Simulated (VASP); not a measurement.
# Dy3GaS2 (P6/mmm) in VASP: notebook

Dy3GaS2 is run at these levels: PBE; tasks: relaxation of cell and atoms.

Program: VASP 6.6.1. These are calculated values, not measurements. Logs are shortened: lines on timing, memory, paths and dates and some standing lists are left out, and cuts for length are marked.

## 1. The cell of the first run

It takes space group P6/mmm (No. 191, hexagonal). The conventional cell has a = 4.709 Å, b = 4.709 Å, c = 7.996 Å, α = 90.00°, β = 90.00°, γ = 120.00°. Within 3.6 Å of Dy (site symmetry -6m2) lie 3 Ga at 2.72 Å and 3 Dy at 2.72 Å. Dy (site symmetry 6/mmm) has 6 S at 2.72 Å within 3.6 Å. Ga (site symmetry 6/mmm) has 6 Dy at 2.72 Å within 3.6 Å. Within 3.6 Å of S (site symmetry -6m2) lie 3 Dy at 2.72 Å and 3 S at 2.72 Å.

The cell was generated, and may not be a known phase.

## 2. Relaxation of cell and atoms, PBE

Contents of INCAR:

```
SYSTEM = Dy3GaS2
  PREC = Accurate
  ENCUT = 500
  EDIFF = 1E-7
  ISMEAR = 0
  SIGMA = 0.2
  LREAL = .False.
  LASPH = .True.
  NELM = 200
  ALGO = Normal
  ISIF = 3
  LWAVE = .False.
  LCHARG = .False.
  GGA = PE
  IBRION = 2
  NSW = 36
  EDIFFG = -0.08
  GGA_COMPAT = .False.
  NELMIN = 4
  LMAXMIX = 6
```

Contents of KPOINTS:

```
regular mesh
0
Gamma
  4 4 2
  0 0 0
```

Contents of POSCAR:

```
Dy3GaS2
1.0
    4.7094599700      0.0000000000      0.0000000000
   -2.3547299800      4.0785119700      0.0000000000
    0.0000000000      0.0000000000      7.9961000500
Dy Ga S
3 1 2
Direct
    0.3333333300      0.6666666700      0.0000000000
    0.6666666700      0.3333333300      0.0000000000
    0.0000000000      0.0000000000      0.5000000000
    0.0000000000      0.0000000000      0.0000000000
    0.3333333300      0.6666666700      0.5000000000
    0.6666666700      0.3333333300      0.5000000000
```

Potentials or basis: VASP PAW PBE potentials, release 64 (Dy_3, Ga_d, S), 4f in core.

Command:

```bash
$ cat potpaw_PBE.64/Dy_3/POTCAR potpaw_PBE.64/Ga_d/POTCAR potpaw_PBE.64/S/POTCAR > POTCAR
$ mpirun -np 1 vasp_std > vasp.out
```

OUTCAR:

```text
SYSTEM = Dy3GaS2
   PREC = Accurate
   ENCUT = 500
   EDIFF = 1E-7
   ISMEAR = 0
   LREAL = .False.
   LASPH = .True.
   NELM = 200
   ISIF = 3
   GGA = PE
   IBRION = 2
   NSW = 36
   EDIFFG = -0.08
   NELMIN = 4

 ion  position               nearest neighbor table
   1  0.333  0.667  0.000-   4 2.72   2 2.72   2 2.72   4 2.72   4 2.72   2 2.72
   2  0.667  0.333  0.000-   4 2.72   1 2.72   1 2.72   4 2.72   4 2.72   1 2.72
   3  0.000  0.000  0.500-   5 2.72   6 2.72   5 2.72   6 2.72   6 2.72   5 2.72
   4  0.000  0.000  0.000-   1 2.72   2 2.72   1 2.72   2 2.72   2 2.72   1 2.72
   5  0.333  0.667  0.500-   3 2.72   6 2.72   6 2.72   3 2.72   3 2.72   6 2.72
   6  0.667  0.333  0.500-   3 2.72   5 2.72   5 2.72   3 2.72   3 2.72   5 2.72

  LATTYP: Found a hexagonal cell.
 ALAT       =     4.7094599700
 C/A-ratio  =     1.6978804578

  Lattice vectors:

 A1 = (   4.7094599700,   0.0000000000,   0.0000000000)
 A2 = (  -2.3547299800,   4.0785119700,   0.0000000000)
 A3 = (   0.0000000000,   0.0000000000,   7.9961000500)

Analysis of symmetry for initial positions (statically):
=====================================================================
 Subroutine PRICEL returns:
 Original cell was already a primitive cell.

 Routine SETGRP: Setting up the symmetry group for a
 hexagonal supercell.

 Subroutine GETGRP returns: Found 24 space group operations
 (whereof 24 operations were pure point group operations)
 out of a pool of 24 trial point group operations.

The static configuration has the point symmetry D_6h.

Analysis of symmetry for dynamics (positions and initial velocities):
=====================================================================
 Subroutine PRICEL returns:
 Original cell was already a primitive cell.

 Routine SETGRP: Setting up the symmetry group for a
 hexagonal supercell.

 Subroutine GETGRP returns: Found 24 space group operations
 (whereof 24 operations were pure point group operations)
 out of a pool of 24 trial point group operations.

The dynamic configuration has the point symmetry D_6h.

 Subroutine INISYM returns: Found 24 space group operations
 (whereof 24 operations are pure point group operations),
 and found     1 'primitive' translations

----------------------------------------------------------------------------------------

                                     Primitive cell

  volume of cell :     153.5858

  direct lattice vectors                    reciprocal lattice vectors
     4.709459970  0.000000000  0.000000000     0.212338571  0.122593731  0.000000000
    -2.354729980  4.078511970  0.000000000     0.000000000  0.245187462  0.000000000
     0.000000000  0.000000000  7.996100050     0.000000000  0.000000000  0.125060966

  length of vectors
     4.709459970  4.709459966  7.996100050     0.245187462  0.245187462  0.125060966

  position of ions in fractional coordinates (direct lattice)
     0.333333330  0.666666670  0.000000000
     0.666666670  0.333333330  0.000000000
     0.000000000  0.000000000  0.500000000
     0.000000000  0.000000000  0.000000000
     0.333333330  0.666666670  0.500000000
     0.666666670  0.333333330  0.500000000

  ion indices of the primitive-cell ions
   primitive index   ion index
                 1           1
                 2           2
                 3           3
                 4           4
                 5           5
                 6           6

----------------------------------------------------------------------------------------

 KPOINTS: regular mesh

Automatic generation of k-mesh.
 Grid dimensions read from file:
 generate k-points for:    4    4    2

 Generating k-lattice:

  Cartesian coordinates                     Fractional coordinates (reciprocal lattice)
     0.053084643  0.030648433  0.000000000     0.250000000  0.000000000  0.000000000
     0.000000000  0.061296866  0.000000000     0.000000000  0.250000000  0.000000000
     0.000000000  0.000000000  0.062530483     0.000000000  0.000000000  0.500000000

  Length of vectors
     0.061296866  0.061296866  0.062530483

  Shift w.r.t. Gamma in fractional coordinates (k-lattice)
     0.000000000  0.000000000  0.000000000

 Subroutine IBZKPT returns following result:
 ===========================================

 Found      8 irreducible k-points:

 Following reciprocal coordinates:
            Coordinates               Weight
  0.000000  0.000000  0.000000      1.000000
  0.250000  0.000000  0.000000      6.000000
  0.500000  0.000000  0.000000      3.000000
  0.250000  0.250000  0.000000      6.000000
  0.000000  0.000000  0.500000      1.000000
  0.250000  0.000000  0.500000      6.000000
  0.500000  0.000000  0.500000      3.000000
  0.250000  0.250000  0.500000      6.000000
   k-points           NKPTS =      8   k-points in BZ     NKDIM =      8   number of bands    NBANDS=     31
   number of dos      NEDOS =    301   number of ions     NIONS =      6
   total plane-waves  NPLWV =  77760
   dimension x,y,z NGX =    36 NGY =   36 NGZ =   60
   dimension x,y,z NGXF=    72 NGYF=   72 NGZF=  120
   ions per type =               3   1   2
   NGX,Y,Z   is equivalent  to a cutoff of  12.71, 12.71, 12.47 a.u.
   NGXF,Y,Z  is equivalent  to a cutoff of  25.42, 25.42, 24.95 a.u.
 SYSTEM =  Dy3GaS2
   PREC   = accura    normal or accurate (medium, high low for compatibility)
   ISTART =      0    job   : 0-new  1-cont  2-samecut
   ICHARG =      2    charge: 1-file 2-atom 10-const
   ISPIN  =      1    spin polarized calculation?
   LNONCOLLINEAR =      F non collinear calculations
   LSORBIT =      F    spin-orbit coupling
   LASPH  =      T    aspherical Exc in radial PAW
   ENCUT  =  500.0 eV  36.75 Ry    6.06 a.u.   8.59  8.59 14.58*2*pi/ulx,y,z
   NELM   =    200;   NELMIN=  4; NELMDL= -5     # of ELM steps
   EDIFF  = 0.1E-06   stopping-criterion for ELM
   LREAL  =      F    real-space projection
   EDIFFG = -.8E-01   stopping-criterion for IOM
   NSW    =     36    number of steps for IOM
   IBRION =      2    ionic relax: 0-MD 1-quasi-New 2-CG
   NFREE  =      1    steps in history (QN), initial steepest desc. (CG)
   ISIF   =      3    stress and relaxation
   ISYM   =      2    0-nonsym 1-usesym 2-fastsym
   POTIM  = 0.5000    time-step for ionic-motion
   TEBEG  =    0.0;   TEEND  =   0.0 temperature during run
   PSTRESS=    0.0 pullay stress
   NELECT =      52.0000    total number of electrons
   NUPDOWN=      -1.0000    fix difference up-down
   EMIN   =  10.00;   EMAX   =-10.00  energy-range for DOS
   EFERMI =   0.00;   METHOD = LEGACY
   ISMEAR =     0;   SIGMA  =   0.20  broadening in eV -4-tet -1-fermi 0-gaus
   EFERMI_NEDOS =   21; number of points for ismear=-14 and -15
   IALGO  =     38    algorithm
   IMIX   =      4    mixing-type and parameters
     AMIX     =   0.40;   BMIX     =  1.00
     AMIX_MAG =   1.60;   BMIX_MAG =  1.00
  volume/ion in A,a.u.               =      25.60       172.74
  Fermi-wavevector in a.u.,A,eV,Ry     =   1.141017  2.156210 17.713706  1.301921
  Thomas-Fermi vector in A             =   2.277718
   LORBIT       =      0    0 simple, 1 ext, 2 COOP (PROOUT), +10 PAW based schemes
   GGA     = PE    functional components
   LHFCALC =     F    Hartree Fock is set to
   AEXX    =    0.0000 exact exchange contribution
   IVDW    =     0    specifies the selected vdW correction
   LEPSILON=     F    determine dielectric tensor
   LRPA    =     F    only Hartree local field effects (RPA)
 conjugate gradient relaxation of ions
 non-spin polarized calculation
 Gauss-broadening in eV      SIGMA  =   0.20
  energy-cutoff  :      500.00
  volume of cell :      153.59
 maximum number of plane-waves:      3922
 NGX is ok and might be reduce to    36
   NGX = 17   NGY = 17   NGZ = 29

--------------------------------------- Ionic step        1  -------------------------------------------

 number of electron      52.0000007 magnetization

 Free energy of the ion-electron system (eV)
  ---------------------------------------------------
  ext. energy  EPLUGINS =         0.00000000
  ---------------------------------------------------
  free energy    TOTEN  =       -24.27708417 eV

  energy without entropy =      -24.16852877  energy(sigma->0) =      -24.22280647

 E-fermi :   3.5727     XC(G=0):  -9.5834

 val. band max:        3.5320905701   @ k =   0.0000   0.0000   0.0000
 cond. band min:       3.5762748922   @ k =   0.5000   0.0000   0.0000
 fundamental gap:      0.0441843220
 Fermi energy:         3.5727303106

 k-point     1 :       0.0000    0.0000    0.0000
  band No.  band energies     occupation
      1     -20.8126      2.00000
      2     -20.8126      2.00000
      3     -20.0514      2.00000
      4     -19.7997      2.00000
      5     -19.4642      2.00000
      6     -19.4642      2.00000
[... 374 lines left out ...]
  FREE ENERGIE OF THE ION-ELECTRON SYSTEM (eV)
  ---------------------------------------------------
  free  energy   TOTEN  =       -26.4500569610 eV

  energy  without entropy=      -26.3619285590  energy(sigma->0) =      -26.40599276

 E-fermi :   3.1641     XC(G=0):  -9.5642

 val. band max:        3.1299736713   @ k =   0.2500   0.2500   0.0000
 cond. band min:       3.2286536783   @ k =   0.2500   0.2500   0.5000
 fundamental gap:      0.0986800069
 Fermi energy:         3.1640715991

 k-point     1 :       0.0000    0.0000    0.0000
  band No.  band energies     occupation
      1     -21.0286      2.00000
      2     -21.0286      2.00000
      3     -20.7698      2.00000
      4     -20.7100      2.00000
      5     -20.5435      2.00000
      6     -20.5199      2.00000
[... 261 lines left out ...]
     30       4.4838      0.00000
     31       5.2522      0.00000

[... ionic steps 4 to 10 ...]

--------------------------------------- Ionic step       11  -------------------------------------------

 number of electron      51.9999997 magnetization

------------------------ aborting loop because EDIFF is reached ----------------------------------------

  FORCE on cell =-STRESS in cart. coord.  units (eV):
  Direction    XX          YY          ZZ          XY          YZ          ZX
  --------------------------------------------------------------------------------------
  -------------------------------------------------------------------------------------
  Total       -0.1071485     -0.1071485     -0.9476524     -0.0000000      0.0000000      0.0000000
  in kB       -1.2575975     -1.2575975    -11.1225608     -0.0000000      0.0000000      0.0000000
  external PRESSURE =      -4.5459186 kB  Pullay stress =       0.0000000 kB
[... 65 lines left out ...]
  energy  without entropy=      -30.4044945226  energy(sigma->0) =      -30.44781770

--------------------------------------- Ionic step       13  -------------------------------------------

 number of electron      51.9999999 magnetization

 Free energy of the ion-electron system (eV)
  ---------------------------------------------------
  ext. energy  EPLUGINS =         0.00000000
  ---------------------------------------------------
  free energy    TOTEN  =       -30.49335630 eV

  energy without entropy =      -30.40534951  energy(sigma->0) =      -30.44935291

 E-fermi :   4.4371     XC(G=0): -10.4665

 val. band max:        4.3809834305   @ k =   0.5000   0.0000   0.0000
 cond. band min:       4.4857540599   @ k =   0.5000   0.0000   0.5000
 fundamental gap:      0.1047706294
 Fermi energy:         4.4371118006

 k-point     1 :       0.0000    0.0000    0.0000
  band No.  band energies     occupation
      1     -19.3673      2.00000
      2     -19.3673      2.00000
      3     -18.8934      2.00000
      4     -18.6589      2.00000
      5     -18.6228      2.00000
      6     -18.6228      2.00000
[... 294 lines left out ...]
  FREE ENERGIE OF THE ION-ELECTRON SYSTEM (eV)
  ---------------------------------------------------
  free  energy   TOTEN  =       -30.4933563019 eV

  energy  without entropy=      -30.4053495107  energy(sigma->0) =      -30.44935291

 reached required accuracy - stopping structural energy minimisation
```

It took 7.8 min on 1 thread of Intel Xeon Platinum 8488C (Sapphire Rapids), shared host; peak memory 0.29 GiB.

What came out:

* Free energy: -30.4934 eV
* Relaxed volume: 22.63 Å³/atom
* Relaxed cell: a = 5.363 Å, b = 5.363 Å, c = 5.450 Å, α = 90.00°, β = 90.00°, γ = 120.00°
* Space group after relaxing (to 0.1 Å): P6/mmm (No. 191)
* Pressure after relaxing: 0.0 GPa
* Band gap on the k mesh: zero (bands 26 and 27 overlap by 0.77 eV)

Final structure:
```cif
data_structure
_symmetry_space_group_name_H-M 'P 1'
_symmetry_Int_Tables_number 1
_cell_length_a 5.3631
_cell_length_b 5.3631
_cell_length_c 5.4499
_cell_angle_alpha 90.000
_cell_angle_beta 90.000
_cell_angle_gamma 120.000
_cell_volume 135.75
loop_
_atom_site_label
_atom_site_type_symbol
_atom_site_fract_x
_atom_site_fract_y
_atom_site_fract_z
_atom_site_occupancy
Dy1 Dy 0.33333 0.66667 0.00000 1
Dy2 Dy 0.66667 0.33333 0.00000 1
Dy3 Dy 0.00000 0.00000 0.50000 1
Ga1 Ga 0.00000 0.00000 0.00000 1
S1 S 0.33333 0.66667 0.50000 1
S2 S 0.66667 0.33333 0.50000 1
```

Levels at points of the mesh, in eV from the Fermi level:
```
           k point  band 22  band 23  band 24  band 25  band 26  band 27  band 28  band 29  band 30  band 31
(0.00, 0.00, 0.00)    -1.77    -1.30    -0.11    -0.11     0.63     0.63     1.22     1.22     1.25     2.07
(0.50, 0.00, 0.00)    -2.20    -0.94    -0.77    -0.65    -0.46    -0.14    -0.06     2.19     2.44     3.31
(0.00, 0.00, 0.50)    -1.64    -1.64    -1.29    -1.28    -1.28     1.81     1.81     2.15     2.50     2.50
(0.50, 0.00, 0.50)    -1.79    -1.37    -1.21    -1.12    -0.91     0.05     1.18     2.13     2.84     3.57
```

Caveat: the k points lie up to 0.58 Å⁻¹ apart in the final cell, too coarse for converged energies and pressures of a metal; a cell axis changed by over 15 % at a fixed basis, so the end point is rough; spin-orbit coupling is left out, which moves the levels of the heavy elements; the 4f electrons are frozen in the core, so they carry no moment and show no levels; the run has no spin polarisation. With open d or f shells a metallic result of PBE can be an artefact of self-interaction; +U or a hybrid may open a gap.

(Continued in part 2 of 2.)

The gap in the log of VASP goes by the Fermi energy; the results here count the filled bands.